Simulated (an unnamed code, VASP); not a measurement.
TiB2 in VASP and in the unnamed code

```
CELL_PARAMETERS angstrom
3.03209 0.00000 0.00000
-1.51604 2.62587 0.00000
0.00000 0.00000 3.22377
ATOMIC_POSITIONS crystal
Ti 0.00000 0.00000 0.00000
B 0.33333 0.66667 0.50000
B 0.66667 0.33333 0.50000
```

Alike in both runs: functional PBE; k mesh 16 × 16 × 14; occupations gaussian, width 0.1 eV; no spin polarisation.

The unnamed code relaxed the structure, and its values are those at the end. VASP's run is a single point on that final structure, the one shown.

```csv
,VASP,unnamed code
version,VASP 6.6.1,unnamed code
potentials or method,"VASP PAW PBE potentials, release 64 (Ti_sv, B)","scalar-relativistic, plane waves, PAW"
plane-wave cutoff (eV),520,420
valence electrons in the cell,18,18
```

VASP gave:

```
gap on the k mesh at the Fermi level (eV) : none
pressure (GPa)                            : 0.2
```

**Question.** What did the unnamed code give for the same quantities?

**Answer.** gap on the k mesh at the Fermi level (eV): none; pressure (GPa): 0.0.

A gap of «none» marks a metal or a gap that the smearing closes. The functional is the same, so the differences come from potentials, cutoffs and numerics.

Cost of the runs:

- unnamed code: 7.4 s of wall time on 8 threads of an Arm Neoverse N1, started by `dft run input.yaml --threads 8 --pin off --max-ram 10240MiB --backend cpu --events-out ev --progress --plain --runs-dir out`.

Each time is that of a single run on a host shared with other jobs, which can slow it. The unnamed code's time covers its whole relaxation, of 5 steps. The unnamed code was a development build.
